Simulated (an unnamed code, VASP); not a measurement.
# EuS, level by level in two programs

```
Eu S
1.0
     0.00000    2.97850    2.97850
     2.97850    0.00000    2.97850
     2.97850    2.97850    0.00000
Eu S
1 1
Direct
  0.00000 0.00000 0.00000
  0.50000 0.50000 0.50000
```

Single points on this cell with VASP 6.6.1 and the unnamed code. Each row is one pair of runs. Alike in all rows: spin: collinear, typed start; k mesh: 8 × 8 × 8; VASP's potentials, cutoff: VASP PAW PBE potentials, release 64 (Eu, S), 600 eV; the unnamed code's potentials, cutoff: unnamed-code PAW, 420 eV.

| level | smearing | gap on the k mesh at the Fermi level (eV), VASP | gap on the k mesh at the Fermi level (eV), the unnamed code | pressure (GPa), VASP | pressure (GPa), the unnamed code | net moment per atom (μB), VASP | net moment per atom (μB), the unnamed code |
| --- | --- | --- | --- | --- | --- | --- | --- |
| PBE | gaussian, width 0.015 eV | none | none | -2.8 | -2.5 | 3.49 | 3.49 |
| PBE | gaussian, width 0.016 eV | none | none | -2.8 | -2.5 | 3.49 | 3.49 |
| PBE | gaussian, width 0.017 eV | none | none | -2.8 | -2.5 | 3.49 | 3.49 |
| PBE | gaussian, width 0.019 eV | none | ? | -2.8 | ? | 3.49 | ? |
| PBE | gaussian, width 0.02 eV | none | none | -2.8 | -2.5 | 3.49 | 3.49 |
| PBE | gaussian, width 0.023 eV | none | none | -2.8 | -2.5 | 3.49 | 3.49 |
| PBE | gaussian, width 0.027 eV | none | none | -2.7 | -2.5 | 3.49 | 3.49 |

Task: Fill in what the unnamed code gave in row 4.

Result: gap on the k mesh at the Fermi level (eV): none; pressure (GPa): -2.5; net moment per atom (μB): 3.49.

A gap of «none» marks a metal or a gap that the smearing closes.

Neither program's run includes spin-orbit coupling.

Wall times: PBE single point in the unnamed code (7 runs), 2.8 to 3.5 s each on 2 threads of Arm Neoverse V2. Each time covers all that its run computed. The hosts were shared, and the unnamed code was a development build.
